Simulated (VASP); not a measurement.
# TiAl3 (I4/mmm) in VASP: notebook, part 2 of 3

VASP 6.6.1. The steps go on from the part before.

## 3. Relaxation of cell and atoms, PBEsol+D3(BJ)

Contents of INCAR:

```
PREC = Accurate ; ENCUT = 600
EDIFF = 1E-6 ; ISMEAR = -1
SIGMA = 0.05 ; LREAL = False
LASPH = True ; NELM = 100
ALGO = Fast ; ISIF = 3
LWAVE = False ; LCHARG = False
GGA = PS ; IVDW = 12
IBRION = 2 ; NSW = 60
EDIFFG = -0.01
```

Contents of KPOINTS:

```
Automatic mesh
0
Gamma
  10 10 10
```

Contents of POSCAR:

```
TiAl3
1.0
   -1.9111067713      1.9111067713      4.2806687947
    1.9111067713     -1.9111067713      4.2806687947
    1.9111067713      1.9111067713     -4.2806687947
Ti Al
1 3
Direct
    0.0000000000      0.0000000000      0.0000000000
    0.2500000000      0.7500000000      0.5000000000
    0.7500000000      0.2500000000      0.5000000000
    0.5000000000      0.5000000000      0.0000000000
```

Potentials or basis: VASP PAW PBE potentials, release 64 (Ti_sv, Al).

The run is started by

```bash
$ cat potpaw_PBE.64/Ti_sv/POTCAR potpaw_PBE.64/Al/POTCAR > POTCAR
$ mpirun -np 1 vasp_std > vasp.out
```

OUTCAR:

```text
PREC = Accurate
   ENCUT = 600
   EDIFF = 1E-6
   ISMEAR = -1
   LREAL = False
   LASPH = True
   NELM = 100
   ISIF = 3
   GGA = PS
   IVDW = 12
   IBRION = 2
   NSW = 60
   EDIFFG = -0.01
 IVDW          = 12

 ion  position               nearest neighbor table
   1  0.000  0.000  0.000-   4 2.70   4 2.70   4 2.70   4 2.70   3 2.87   2 2.87   3 2.87   2 2.87
                             3 2.87   3 2.87   2 2.87   2 2.87
   2  0.250  0.750  0.500-   3 2.70   3 2.70   3 2.70   3 2.70   4 2.87   1 2.87   4 2.87   4 2.87
                             1 2.87   1 2.87   4 2.87   1 2.87
   3  0.750  0.250  0.500-   2 2.70   2 2.70   2 2.70   2 2.70   4 2.87   1 2.87   4 2.87   1 2.87
                             4 2.87   4 2.87   1 2.87   1 2.87
   4  0.500  0.500  0.000-   1 2.70   1 2.70   1 2.70   1 2.70   3 2.87   2 2.87   3 2.87   3 2.87
                             2 2.87   2 2.87   3 2.87   2 2.87

  LATTYP: Found a body centered tetragonal cell.
 ALAT       =     3.8222135426
 C/A-ratio  =     2.2398899208

  Lattice vectors:

 A1 = (  -1.9111067713,   1.9111067713,   4.2806687947)
 A2 = (   1.9111067713,  -1.9111067713,   4.2806687947)
 A3 = (   1.9111067713,   1.9111067713,  -4.2806687947)

Analysis of symmetry for initial positions (statically):
=====================================================================
 Subroutine PRICEL returns:
 Original cell was already a primitive cell.

 Routine SETGRP: Setting up the symmetry group for a
 body centered tetragonal supercell.

 Subroutine GETGRP returns: Found 16 space group operations
 (whereof 16 operations were pure point group operations)
 out of a pool of 16 trial point group operations.
[... 169 lines left out ...]

------------------------ aborting loop because EDIFF is reached ----------------------------------------

 Edisp (eV)   -1.62977

 E8    (eV) :    -1.1114
[... 201 lines left out ...]
--------------------------------------- Ionic step        6  -------------------------------------------

 number of electron      21.0000000 magnetization

 Free energy of the ion-electron system (eV)
  ---------------------------------------------------
  ext. energy  EPLUGINS =         0.00000000
  ---------------------------------------------------
  free energy    TOTEN  =       -22.20529684 eV

  energy without entropy =      -22.19231938  energy(sigma->0) =      -22.19880811

 E-fermi :   8.7012     XC(G=0): -11.0447

 val. band max:        8.6976091344   @ k =   0.5000   0.5000   0.3000
 cond. band min:       8.7057718980   @ k =  -0.3000  -0.3000   0.2000
 fundamental gap:      0.0081627636
 Fermi energy:         8.7012024821

 k-point     1 :       0.0000    0.0000    0.0000
  band No.  band energies     occupation
      1     -47.3791      2.00000
      2     -23.8118      2.00000
      3     -23.8118      2.00000
      4     -23.7314      2.00000
      5      -1.6237      2.00000
      6       5.8181      2.00000
      7       6.0379      2.00000
      8       7.1919      2.00000
      9       7.4298      2.00000
     10       7.4298      2.00000
     11       9.5802      0.00000
     12      10.5421      0.00000
     13      10.5421      0.00000
     14      10.9438      0.00000
[... 377 lines left out ...]
      1     -47.3765      2.00000
      2     -23.8400      2.00000
      3     -23.8309      2.00000
      4     -23.7283      2.00000
      5       1.7523      2.00000
      6       2.8892      2.00000
      7       4.2308      2.00000
      8       5.3793      2.00000
      9       6.8336      2.00000
     10       7.5380      2.00000
     11       8.2377      1.99981
     12      10.0909      0.00000
     13      10.5344      0.00000
     14      11.1596      0.00000

 [... further k-points ...]

------------------------ aborting loop because EDIFF is reached ----------------------------------------

 Edisp (eV)   -1.69881

 E8    (eV) :    -1.1585
[... 27 lines left out ...]
  FREE ENERGIE OF THE ION-ELECTRON SYSTEM (eV)
  ---------------------------------------------------
  free  energy   TOTEN  =       -23.9041075738 eV

  energy  without entropy=      -23.8911301231  energy(sigma->0) =      -23.89761885

 reached required accuracy - stopping structural energy minimisation
```

OSZICAR:

```text
N       E                     dE             d eps       ncg     rms          rms(c)
DAV:   1     0.126818947698E+03    0.12682E+03   -0.10192E+04  2856   0.154E+03
DAV:   2    -0.131725454644E+02   -0.13999E+03   -0.13837E+03  2904   0.362E+02
DAV:   3    -0.240998056943E+02   -0.10927E+02   -0.10596E+02  4944   0.849E+01
DAV:   4    -0.243410223968E+02   -0.24122E+00   -0.24086E+00  3466   0.131E+01
[... 114 lines left out ...]
       N       E                     dE             d eps       ncg     rms          rms(c)
DAV:   1    -0.222053040709E+02    0.14201E-04   -0.41269E-04  3822   0.287E-01    0.195E-02
RMM:   2    -0.222052985430E+02    0.55279E-05   -0.21222E-05  3258   0.435E-02    0.987E-03
RMM:   3    -0.222052968914E+02    0.16517E-05   -0.56288E-06  2775   0.237E-02    0.293E-03
RMM:   4    -0.222052968354E+02    0.55984E-07   -0.19310E-06  2028   0.134E-02
   6 F= -.23904108E+02 E0= -.23897619E+02  d E =-.389401E-04
```

CONTCAR:

```text
TiAl3
   1.00000000000000
    -1.8861692941431185    1.8861692941431185    4.2183011846951182
     1.8861692941431185   -1.8861692941431185    4.2183011846951182
     1.8861692941431185    1.8861692941431185   -4.2183011846951182
  Ti              Al
     1     3
Direct
     0.0000000000000000    0.0000000000000000    0.0000000000000000
     0.2500000000000000    0.7500000000000000    0.5000000000000000
     0.7500000000000000    0.2500000000000000    0.5000000000000000
     0.5000000000000000    0.5000000000000000    0.0000000000000000

  0.00000000E+00  0.00000000E+00  0.00000000E+00
  0.00000000E+00  0.00000000E+00  0.00000000E+00
  0.00000000E+00  0.00000000E+00  0.00000000E+00
  0.00000000E+00  0.00000000E+00  0.00000000E+00
```

Run time: 9 min. Hardware: 1 thread of AMD EPYC 9R45 (Zen 5), shared host; peak memory 0.32 GiB.

Results:

- Free energy: -23.9041 eV
- Relaxed volume: 15.01 Å³/atom
- Relaxed cell: a = 4.991 Å, b = 4.991 Å, c = 4.991 Å, α = 135.59°, β = 135.59°, γ = 64.61°
- Space group after relaxing (to 0.1 Å): I4/mmm (No. 139)
- Energy gained by relaxing: 9.6 meV/atom
- Ionic steps: 6
- Pressure after relaxing: -0.1 GPa
- Band gap on the k mesh: zero (an odd number of electrons rules out a gap without spin polarisation)
- Dispersion energy per atom: -0.425 eV

Step by step:
```tsv
step	energy change (eV)	largest force (eV/Å)	pressure (GPa)	volume (Å³)
1	0.0000	0.0000	-4.61	62.54
2	-0.0249	0.0000	3.04	58.56
3	-0.0382	0.0000	0.03	59.98
4	-0.0382	0.0000	-0.07	60.03
5	-0.0383	0.0000	-0.10	60.03
6	-0.0383	0.0000	-0.09	60.03
```

Final structure:
```
Ti Al
1.0
    -1.88617    1.88617    4.21830
     1.88617   -1.88617    4.21830
     1.88617    1.88617   -4.21830
Ti Al
1 3
Direct
  0.00000 0.00000 0.00000
  0.25000 0.75000 0.50000
  0.75000 0.25000 0.50000
  0.50000 0.50000 0.00000
```

Levels at points of the mesh, in eV from the Fermi level:
```tsv
k point	band 7	band 8	band 9	band 10	band 11	band 12	band 13	band 14
(0.00, 0.00, 0.00)	-2.66	-1.51	-1.27	-1.27	0.88	1.84	1.84	2.24
(0.50, 0.00, 0.00)	-3.72	-2.92	-1.09	-0.28	0.53	1.91	2.16	2.87
(0.50, 0.50, 0.00)	-4.44	-3.87	-2.73	-2.22	-1.03	1.88	2.05	2.79
(0.50, 0.50, 0.50)	-2.09	-0.90	-0.90	-0.26	0.72	0.72	1.01	3.15
```

Caveat: the PAW data sets were made with another functional, which shifts forces and pressure a little.

## 4. Relaxation of cell and atoms, PBEsol+D4

Contents of INCAR:

```
SYSTEM = TiAl3
ALGO = Fast
EDIFF = 1E-6
EDIFFG = -0.01
ENCUT = 600
GGA = PS
IBRION = 2
ISIF = 3
ISMEAR = -1
IVDW = 13
LASPH = .TRUE.
LCHARG = .FALSE.
LREAL = .FALSE.
LWAVE = .FALSE.
NELM = 100
NSW = 60
PREC = Accurate
SIGMA = 0.05
```

Contents of KPOINTS:

```
k-points
0
G
  10 10 10
  0 0 0
```

POSCAR is that of step 3.

Potentials or basis: VASP PAW PBE potentials, release 64 (Ti_sv, Al).

The run is started by

```bash
$ cat potpaw_PBE.64/Ti_sv/POTCAR potpaw_PBE.64/Al/POTCAR > POTCAR
$ mpirun -np 1 vasp_std > vasp.out
```

OUTCAR:

```text
SYSTEM = TiAl3
   EDIFF = 1E-6
   EDIFFG = -0.01
   ENCUT = 600
   GGA = PS
   IBRION = 2
   ISIF = 3
   ISMEAR = -1
   IVDW = 13
   LASPH = .TRUE.
   LREAL = .FALSE.
   NELM = 100
   NSW = 60
   PREC = Accurate

 ion  position               nearest neighbor table
   1  0.000  0.000  0.000-   4 2.70   4 2.70   4 2.70   4 2.70   3 2.87   2 2.87   3 2.87   2 2.87
                             3 2.87   3 2.87   2 2.87   2 2.87
   2  0.250  0.750  0.500-   3 2.70   3 2.70   3 2.70   3 2.70   4 2.87   1 2.87   4 2.87   4 2.87
                             1 2.87   1 2.87   4 2.87   1 2.87
   3  0.750  0.250  0.500-   2 2.70   2 2.70   2 2.70   2 2.70   4 2.87   1 2.87   4 2.87   1 2.87
                             4 2.87   4 2.87   1 2.87   1 2.87
   4  0.500  0.500  0.000-   1 2.70   1 2.70   1 2.70   1 2.70   3 2.87   2 2.87   3 2.87   3 2.87
                             2 2.87   2 2.87   3 2.87   2 2.87

  LATTYP: Found a body centered tetragonal cell.
 ALAT       =     3.8222135426
 C/A-ratio  =     2.2398899208

  Lattice vectors:

 A1 = (  -1.9111067713,   1.9111067713,   4.2806687947)
 A2 = (   1.9111067713,  -1.9111067713,   4.2806687947)
 A3 = (   1.9111067713,   1.9111067713,  -4.2806687947)

Analysis of symmetry for initial positions (statically):
=====================================================================
 Subroutine PRICEL returns:
 Original cell was already a primitive cell.

 Routine SETGRP: Setting up the symmetry group for a
 body centered tetragonal supercell.

 Subroutine GETGRP returns: Found 16 space group operations
 (whereof 16 operations were pure point group operations)
 out of a pool of 16 trial point group operations.

The static configuration has the point symmetry D_4h.

Analysis of symmetry for dynamics (positions and initial velocities):
=====================================================================
 Subroutine PRICEL returns:
 Original cell was already a primitive cell.

 Routine SETGRP: Setting up the symmetry group for a
 body centered tetragonal supercell.

 Subroutine GETGRP returns: Found 16 space group operations
 (whereof 16 operations were pure point group operations)
 out of a pool of 16 trial point group operations.

The dynamic configuration has the point symmetry D_4h.

 Subroutine INISYM returns: Found 16 space group operations
 (whereof 16 operations are pure point group operations),
 and found     1 'primitive' translations

----------------------------------------------------------------------------------------

                                     Primitive cell

  volume of cell :      62.5376

  direct lattice vectors                    reciprocal lattice vectors
    -1.911106771  1.911106771  4.280668795     0.000000000  0.261628501  0.116804178
     1.911106771 -1.911106771  4.280668795     0.261628501  0.000000000  0.116804178
     1.911106771  1.911106771 -4.280668795     0.261628501  0.261628501  0.000000000

  length of vectors
     5.062487878  5.062487878  5.062487878     0.286518217  0.286518217  0.369998575

  position of ions in fractional coordinates (direct lattice)
     0.000000000  0.000000000  0.000000000
     0.250000000  0.750000000  0.500000000
     0.750000000  0.250000000  0.500000000
     0.500000000  0.500000000  0.000000000

  ion indices of the primitive-cell ions
   primitive index   ion index
                 1           1
                 2           2
                 3           3
                 4           4

----------------------------------------------------------------------------------------

 KPOINTS: k-points

[... 24 lines left out ...]
  0.000000  0.000000  0.000000      1.000000
  0.100000  0.000000 -0.000000      8.000000
  0.200000  0.000000 -0.000000      8.000000
  0.300000  0.000000 -0.000000      8.000000
  0.400000  0.000000  0.000000      8.000000
  0.500000  0.000000 -0.000000      4.000000
[... 16 lines left out ...]
  0.300000  0.300000  0.000000      8.000000
  0.400000  0.300000 -0.000000     16.000000
 [... further k-points ...]
   k-points           NKPTS =    102   k-points in BZ     NKDIM =    102   number of bands    NBANDS=     14
   number of dos      NEDOS =    301   number of ions     NIONS =      4
   total plane-waves  NPLWV =  64000
   dimension x,y,z NGX =    40 NGY =   40 NGZ =   40
   dimension x,y,z NGXF=    80 NGYF=   80 NGZF=   80
   ions per type =               1   3
   NGX,Y,Z   is equivalent  to a cutoff of  13.14, 13.14, 13.14 a.u.
   NGXF,Y,Z  is equivalent  to a cutoff of  26.27, 26.27, 26.27 a.u.
 SYSTEM =  TiAl3
   PREC   = accura    normal or accurate (medium, high low for compatibility)
   ISTART =      0    job   : 0-new  1-cont  2-samecut
   ICHARG =      2    charge: 1-file 2-atom 10-const
   ISPIN  =      1    spin polarized calculation?
   LNONCOLLINEAR =      F non collinear calculations
   LSORBIT =      F    spin-orbit coupling
   LASPH  =      T    aspherical Exc in radial PAW
   ENCUT  =  600.0 eV  44.10 Ry    6.64 a.u.  10.11 10.11 10.11*2*pi/ulx,y,z
   NELM   =    100;   NELMIN=  2; NELMDL= -5     # of ELM steps
   EDIFF  = 0.1E-05   stopping-criterion for ELM
   LREAL  =      F    real-space projection
   EDIFFG = -.1E-01   stopping-criterion for IOM
   NSW    =     60    number of steps for IOM
   IBRION =      2    ionic relax: 0-MD 1-quasi-New 2-CG
   NFREE  =      1    steps in history (QN), initial steepest desc. (CG)
   ISIF   =      3    stress and relaxation
   ISYM   =      2    0-nonsym 1-usesym 2-fastsym
   POTIM  = 0.5000    time-step for ionic-motion
   TEBEG  =    0.0;   TEEND  =   0.0 temperature during run
   PSTRESS=    0.0 pullay stress
   NELECT =      21.0000    total number of electrons
   NUPDOWN=      -1.0000    fix difference up-down
   EMIN   =  10.00;   EMAX   =-10.00  energy-range for DOS
   EFERMI =   0.00;   METHOD = LEGACY
   ISMEAR =    -1;   SIGMA  =   0.05  broadening in eV -4-tet -1-fermi 0-gaus
   EFERMI_NEDOS =   21; number of points for ismear=-14 and -15
   IALGO  =     68    algorithm
   IMIX   =      4    mixing-type and parameters
     AMIX     =   0.40;   BMIX     =  1.00
     AMIX_MAG =   1.60;   BMIX_MAG =  1.00
  volume/ion in A,a.u.               =      15.63       105.51
  Fermi-wavevector in a.u.,A,eV,Ry     =   1.137891  2.150303 17.616776  1.294796
  Thomas-Fermi vector in A             =   2.274596
   LORBIT       =      0    0 simple, 1 ext, 2 COOP (PROOUT), +10 PAW based schemes
   GGA     = PS    functional components
   LHFCALC =     F    Hartree Fock is set to
   AEXX    =    0.0000 exact exchange contribution
   IVDW    =    13    specifies the selected vdW correction
   LEPSILON=     F    determine dielectric tensor
   LRPA    =     F    only Hartree local field effects (RPA)
 conjugate gradient relaxation of ions
 non-spin polarized calculation
 RMM-DIIS sequential band-by-band and
  energy-cutoff  :      600.00
  volume of cell :       62.54
 maximum number of plane-waves:      2122
   NGX = 21   NGY = 21   NGZ = 21

--------------------------------------- Ionic step        1  -------------------------------------------

 number of electron      20.9999999 magnetization

 Free energy of the ion-electron system (eV)
  ---------------------------------------------------
  ext. energy  EPLUGINS =         0.00000000
  ---------------------------------------------------
  free energy    TOTEN  =       -22.23608016 eV

  energy without entropy =      -22.22262045  energy(sigma->0) =      -22.22935031

------------------------ aborting loop because EDIFF is reached ----------------------------------------

  DFT-D4 for vdW energy calculation

  Edisp (eV):   -0.76583
[... 75 lines left out ...]
--------------------------------------- Ionic step        3  -------------------------------------------

 number of electron      20.9999999 magnetization

 Free energy of the ion-electron system (eV)
  ---------------------------------------------------
  ext. energy  EPLUGINS =         0.00000000
  ---------------------------------------------------
  free energy    TOTEN  =       -22.22998500 eV

  energy without entropy =      -22.21676894  energy(sigma->0) =      -22.22337697

 E-fermi :   8.4909     XC(G=0): -10.9614

 val. band max:        8.4905281368   @ k =  -0.3000  -0.3000   0.2000
 cond. band min:       8.4926609678   @ k =   0.5000   0.5000   0.3000
 fundamental gap:      0.0021328310
 Fermi energy:         8.4908689759

 k-point     1 :       0.0000    0.0000    0.0000
  band No.  band energies     occupation
      1     -47.6492      2.00000
      2     -24.0758      2.00000
      3     -24.0758      2.00000
      4     -23.9963      2.00000
      5      -1.7267      2.00000
      6       5.6162      2.00000
      7       5.8453      2.00000
      8       7.0259      2.00000
      9       7.2448      2.00000
     10       7.2448      2.00000
     11       9.3545      0.00000
     12      10.2941      0.00000
     13      10.2941      0.00000
     14      10.7296      0.00000
[... 377 lines left out ...]
      1     -47.6469      2.00000
      2     -24.1016      2.00000
      3     -24.0932      2.00000
      4     -23.9934      2.00000
      5       1.6056      2.00000
      6       2.7356      2.00000
      7       4.0519      2.00000
      8       5.1983      2.00000
      9       6.6443      2.00000
     10       7.3431      2.00000
     11       8.0274      1.99981
     12       9.8476      0.00000
     13      10.2789      0.00000
     14      10.8906      0.00000

 [... further k-points ...]

------------------------ aborting loop because EDIFF is reached ----------------------------------------

  DFT-D4 for vdW energy calculation

  Edisp (eV):   -0.78114
[... 27 lines left out ...]
  FREE ENERGIE OF THE ION-ELECTRON SYSTEM (eV)
  ---------------------------------------------------
  free  energy   TOTEN  =       -23.0111245957 eV

  energy  without entropy=      -22.9979085383  energy(sigma->0) =      -23.00451657

 reached required accuracy - stopping structural energy minimisation
```

CONTCAR:

```text
TiAl3
   1.00000000000000
    -1.8981723769532919    1.8981723769532919    4.2507333471469568
     1.8981723769532919   -1.8981723769532919    4.2507333471469568
     1.8981723769532919    1.8981723769532919   -4.2507333471469568
  Ti              Al
     1     3
Direct
     0.0000000000000000    0.0000000000000000    0.0000000000000000
     0.2500000000000000    0.7500000000000000    0.5000000000000000
     0.7500000000000000    0.2500000000000000    0.5000000000000000
     0.5000000000000000    0.5000000000000000    0.0000000000000000

  0.00000000E+00  0.00000000E+00  0.00000000E+00
  0.00000000E+00  0.00000000E+00  0.00000000E+00
  0.00000000E+00  0.00000000E+00  0.00000000E+00
  0.00000000E+00  0.00000000E+00  0.00000000E+00
```

It took 8.4 min on 1 thread of AMD EPYC 9R45 (Zen 5), shared host; peak memory 0.3 GiB.

What came out:

```yaml
Free_energy: -23.0111 eV
Relaxed_volume: 15.32 Å³/atom
Relaxed_cell: a = 5.027 Å, b = 5.027 Å, c = 5.027 Å, α = 135.63°, β = 135.63°, γ = 64.55°
Space_group_after_relaxing_to_0.1_Å: I4/mmm (No. 139)
Energy_gained_by_relaxing: 2.3 meV/atom
Ionic_steps: 3
Pressure_after_relaxing: 0.0 GPa
Band_gap_on_the_k_mesh: zero (an odd number of electrons rules out a gap without spin polarisation)
Dispersion_energy_per_atom: -0.195 eV
```

The path:
```csv
step,energy change (eV),largest force (eV/Å),pressure (GPa),volume (Å³)
1,0.0000,0.0000,-2.26,62.54
2,-0.0063,0.0000,1.36,60.57
3,-0.0092,0.0000,0.04,61.26
```

Final structure:
```xyz
4
Lattice="-1.8982 1.8982 4.2507 1.8982 -1.8982 4.2507 1.8982 1.8982 -4.2507" Properties=species:S:1:pos:R:3 pbc="T T T"
Ti    0.0000    0.0000    0.0000
Al    1.8982    0.0000    2.1254
Al    0.0000    1.8982    2.1254
Al    0.0000    0.0000    4.2507
```

Caveat: the PAW data sets were made with another functional, which shifts forces and pressure a little.

[end of part 2 of 3]
